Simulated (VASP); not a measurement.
# Ga4As3P (P-43m) in VASP: notebook, part 2 of 2

VASP 6.6.1.

## 3. Single point, PBE

This run uses another cell than the first one, of 22.94 Å³/atom.

Input file INCAR:

```
SYSTEM = Ga4As3P
PREC     = Accurate       ! precision mode
ENCUT    = 520            ! plane-wave cutoff, eV
EDIFF    = 1E-7           ! SCF threshold, eV
ISMEAR   = -1             ! smearing method
SIGMA    = 0.02           ! smearing width, eV
LREAL    = .FALSE.        ! projectors in reciprocal space
LASPH    = .TRUE.         ! aspherical terms in the spheres
NELM     = 80             ! most SCF steps
ALGO     = Normal         ! electronic algorithm
ISIF     = 2              ! what is computed and relaxed
LWAVE    = .FALSE.        ! write WAVECAR
LCHARG   = .FALSE.        ! write CHGCAR
GGA      = PE             ! functional
NBANDS   = 46             ! bands
```

Input file KPOINTS:

```
regular mesh
0
G
  4 4 4
  0 0 0
```

Input file POSCAR:

```
Ga4As3P
1.0
    5.6828431726      0.0000000000      0.0000000000
    0.0000000000      5.6828431726      0.0000000000
    0.0000000000      0.0000000000      5.6828431726
P Ga As
1 4 3
Direct
    0.0000000000      0.0000000000      0.0000000000
    0.7546177519      0.7546177519      0.7546177519
    0.2453822481      0.2453822481      0.7546177519
    0.2453822481      0.7546177519      0.2453822481
    0.7546177519      0.2453822481      0.2453822481
    0.5000000000      0.5000000000      0.0000000000
    0.5000000000      0.0000000000      0.5000000000
    0.0000000000      0.5000000000      0.5000000000
```

Potentials or basis: VASP PAW PBE potentials, release 64 (P, Ga_d, As).

Run with:

```bash
cat potpaw_PBE.64/P/POTCAR potpaw_PBE.64/Ga_d/POTCAR potpaw_PBE.64/As/POTCAR > POTCAR
mpirun -np 1 vasp_std > vasp.out
```

OUTCAR:

```text
SYSTEM = Ga4As3P
   PREC = Accurate
   ENCUT = 520
   EDIFF = 1E-7
   ISMEAR = -1
   LREAL = .FALSE.
   LASPH = .TRUE.
   NELM = 80
   ISIF = 2
   GGA = PE

 ion  position               nearest neighbor table
   1  0.000  0.000  0.000-   2 2.42   3 2.42   4 2.42   5 2.42
   2  0.755  0.755  0.755-   1 2.42   6 2.48   7 2.48   8 2.48
   3  0.245  0.245  0.755-   1 2.42   6 2.48   7 2.48   8 2.48
   4  0.245  0.755  0.245-   1 2.42   6 2.48   7 2.48   8 2.48
   5  0.755  0.245  0.245-   1 2.42   6 2.48   7 2.48   8 2.48
   6  0.500  0.500  0.000-   2 2.48   3 2.48   4 2.48   5 2.48
   7  0.500  0.000  0.500-   2 2.48   3 2.48   4 2.48   5 2.48
   8  0.000  0.500  0.500-   2 2.48   3 2.48   4 2.48   5 2.48

  LATTYP: Found a simple cubic cell.
 ALAT       =     5.6828431726

  Lattice vectors:

 A1 = (   5.6828431726,   0.0000000000,   0.0000000000)
 A2 = (   0.0000000000,   5.6828431726,   0.0000000000)
 A3 = (   0.0000000000,   0.0000000000,   5.6828431726)

Analysis of symmetry for initial positions (statically):
=====================================================================
 Subroutine PRICEL returns:
 Original cell was already a primitive cell.

 Routine SETGRP: Setting up the symmetry group for a
 simple cubic supercell.

 Subroutine GETGRP returns: Found 24 space group operations
 (whereof 24 operations were pure point group operations)
 out of a pool of 48 trial point group operations.

The static configuration has the point symmetry T_d .

Analysis of symmetry for dynamics (positions and initial velocities):
=====================================================================
 Subroutine PRICEL returns:
 Original cell was already a primitive cell.

 Routine SETGRP: Setting up the symmetry group for a
 simple cubic supercell.

 Subroutine GETGRP returns: Found 24 space group operations
 (whereof 24 operations were pure point group operations)
 out of a pool of 48 trial point group operations.

The dynamic configuration has the point symmetry T_d .

 Subroutine INISYM returns: Found 24 space group operations
 (whereof 24 operations are pure point group operations),
 and found     1 'primitive' translations

----------------------------------------------------------------------------------------

                                     Primitive cell

  volume of cell :     183.5258

  direct lattice vectors                    reciprocal lattice vectors
     5.682843173  0.000000000  0.000000000     0.175968256  0.000000000  0.000000000
     0.000000000  5.682843173  0.000000000     0.000000000  0.175968256  0.000000000
     0.000000000  0.000000000  5.682843173     0.000000000  0.000000000  0.175968256

  length of vectors
     5.682843173  5.682843173  5.682843173     0.175968256  0.175968256  0.175968256

  position of ions in fractional coordinates (direct lattice)
     0.000000000  0.000000000  0.000000000
     0.754617752  0.754617752  0.754617752
[... 41 lines left out ...]

 Found     10 irreducible k-points:

 Following reciprocal coordinates:
            Coordinates               Weight
  0.000000  0.000000  0.000000      1.000000
  0.250000  0.000000  0.000000      6.000000
  0.500000  0.000000  0.000000      3.000000
  0.250000  0.250000  0.000000     12.000000
  0.500000  0.250000  0.000000     12.000000
  0.500000  0.500000  0.000000      3.000000
  0.250000  0.250000  0.250000      8.000000
  0.500000  0.250000  0.250000     12.000000
  0.500000  0.500000  0.250000      6.000000
  0.500000  0.500000  0.500000      1.000000
   k-points           NKPTS =     10   k-points in BZ     NKDIM =     10   number of bands    NBANDS=     46
   number of dos      NEDOS =    301   number of ions     NIONS =      8
   total plane-waves  NPLWV =  74088
   dimension x,y,z NGX =    42 NGY =   42 NGZ =   42
   dimension x,y,z NGXF=    84 NGYF=   84 NGZF=   84
   ions per type =               1   4   3
   NGX,Y,Z   is equivalent  to a cutoff of  12.29, 12.29, 12.29 a.u.
   NGXF,Y,Z  is equivalent  to a cutoff of  24.57, 24.57, 24.57 a.u.
 SYSTEM =  Ga4As3P
   PREC   = accura    normal or accurate (medium, high low for compatibility)
   ISTART =      0    job   : 0-new  1-cont  2-samecut
   ICHARG =      2    charge: 1-file 2-atom 10-const
   ISPIN  =      1    spin polarized calculation?
   LNONCOLLINEAR =      F non collinear calculations
   LSORBIT =      F    spin-orbit coupling
   LASPH  =      T    aspherical Exc in radial PAW
   ENCUT  =  520.0 eV  38.22 Ry    6.18 a.u.  10.57 10.57 10.57*2*pi/ulx,y,z
   NELM   =     80;   NELMIN=  2; NELMDL= -5     # of ELM steps
   EDIFF  = 0.1E-06   stopping-criterion for ELM
   LREAL  =      F    real-space projection
   EDIFFG = 0.1E-05   stopping-criterion for IOM
   NSW    =      0    number of steps for IOM
   IBRION =     -1    ionic relax: 0-MD 1-quasi-New 2-CG
   NFREE  =      0    steps in history (QN), initial steepest desc. (CG)
   ISIF   =      2    stress and relaxation
   ISYM   =      2    0-nonsym 1-usesym 2-fastsym
   POTIM  = 0.5000    time-step for ionic-motion
   TEBEG  =    0.0;   TEEND  =   0.0 temperature during run
   PSTRESS=    0.0 pullay stress
   NELECT =      72.0000    total number of electrons
   NUPDOWN=      -1.0000    fix difference up-down
   EMIN   =  10.00;   EMAX   =-10.00  energy-range for DOS
   EFERMI =   0.00;   METHOD = LEGACY
   ISMEAR =    -1;   SIGMA  =   0.02  broadening in eV -4-tet -1-fermi 0-gaus
   EFERMI_NEDOS =   21; number of points for ismear=-14 and -15
   IALGO  =     38    algorithm
   IMIX   =      4    mixing-type and parameters
     AMIX     =   0.40;   BMIX     =  1.00
     AMIX_MAG =   1.60;   BMIX_MAG =  1.00
  volume/ion in A,a.u.               =      22.94       154.81
  Fermi-wavevector in a.u.,A,eV,Ry     =   1.198450  2.264742 19.541815  1.436283
  Thomas-Fermi vector in A             =   2.334339
   LORBIT       =      0    0 simple, 1 ext, 2 COOP (PROOUT), +10 PAW based schemes
   GGA     = PE    functional components
   LHFCALC =     F    Hartree Fock is set to
   AEXX    =    0.0000 exact exchange contribution
   IVDW    =     0    specifies the selected vdW correction
   LEPSILON=     F    determine dielectric tensor
   LRPA    =     F    only Hartree local field effects (RPA)
 non-spin polarized calculation
  energy-cutoff  :      520.00
  volume of cell :      183.53
 maximum number of plane-waves:      4972
   NGX = 21   NGY = 21   NGZ = 21

 number of electron      71.9999917 magnetization

 Free energy of the ion-electron system (eV)
  ---------------------------------------------------
  ext. energy  EPLUGINS =         0.00000000
  ---------------------------------------------------
  free energy    TOTEN  =       -33.87942903 eV

  energy without entropy =      -33.87942889  energy(sigma->0) =      -33.87942896

 E-fermi :   3.9743     XC(G=0):  -9.4580

 val. band max:        3.7185284297   @ k =   0.0000   0.0000   0.0000
 cond. band min:       4.2081150493   @ k =   0.0000   0.0000   0.0000
 fundamental gap:      0.4895866196
 Fermi energy:         3.9743100955

 k-point     1 :       0.0000    0.0000    0.0000
  band No.  band energies     occupation
      1     -11.0775      2.00000
      2     -11.0775      2.00000
      3     -11.0675      2.00000
      4     -10.9778      2.00000
      5     -10.9778      2.00000
      6     -10.9778      2.00000
[... 479 lines left out ...]
     45       8.3579      0.00000
     46       8.5023      0.00000

------------------------ aborting loop because EDIFF is reached ----------------------------------------

  FORCE on cell =-STRESS in cart. coord.  units (eV):
  Direction    XX          YY          ZZ          XY          YZ          ZX
  --------------------------------------------------------------------------------------
  -------------------------------------------------------------------------------------
  Total        0.1657106      0.1657106      0.1657106      0.0000000     -0.0000000      0.0000000
  in kB        1.4466516      1.4466516      1.4466516      0.0000000     -0.0000000      0.0000000
  external PRESSURE =       1.4466516 kB  Pullay stress =       0.0000000 kB

 VOLUME and BASIS-vectors are now :
 -----------------------------------------------------------------------------
  energy-cutoff  :      520.00
  volume of cell :      183.53
      direct lattice vectors                 reciprocal lattice vectors
     5.682843173  0.000000000  0.000000000     0.175968256  0.000000000  0.000000000
     0.000000000  5.682843173  0.000000000     0.000000000  0.175968256  0.000000000
     0.000000000  0.000000000  5.682843173     0.000000000  0.000000000  0.175968256

 POSITION                                       TOTAL-FORCE (eV/Angst)
 -----------------------------------------------------------------------------------
      0.00000      0.00000      0.00000         0.000000      0.000000     -0.000000
      4.28837      4.28837      4.28837         0.006698      0.006698      0.006698
      1.39447      1.39447      4.28837        -0.006698     -0.006698      0.006698
      1.39447      4.28837      1.39447        -0.006698      0.006698     -0.006698
      4.28837      1.39447      1.39447         0.006698     -0.006698     -0.006698
      2.84142      2.84142      0.00000         0.000000      0.000000      0.000000
      2.84142      0.00000      2.84142         0.000000      0.000000      0.000000
      0.00000      2.84142      2.84142        -0.000000      0.000000     -0.000000
 -----------------------------------------------------------------------------------
    total drift:                               -0.000000     -0.000000     -0.000000

  FREE ENERGIE OF THE ION-ELECTRON SYSTEM (eV)
  ---------------------------------------------------
  free  energy   TOTEN  =       -33.8794290261 eV

  energy  without entropy=      -33.8794288875  energy(sigma->0) =      -33.87942896
```

Wall time 47 s (1 thread of Intel Xeon 6975P-C (Granite Rapids), shared host); peak memory 0.28 GiB.

Results:

```yaml
Free_energy: -33.8794 eV
Pressure: 0.1 GPa
Largest_force: 0.012 eV/Å
Band_gap_on_the_k_mesh: 0.49 eV
```

Forces in eV/Å, atoms in the order of the input:
```
P    0.000  0.000  0.000
Ga   0.007  0.007  0.007
Ga  -0.007 -0.007  0.007
Ga  -0.007  0.007 -0.007
Ga   0.007 -0.007 -0.007
As   0.000  0.000  0.000
As   0.000  0.000  0.000
As   0.000  0.000  0.000
```

Caveat: semilocal functionals underestimate gaps, and a narrow one can read as zero.
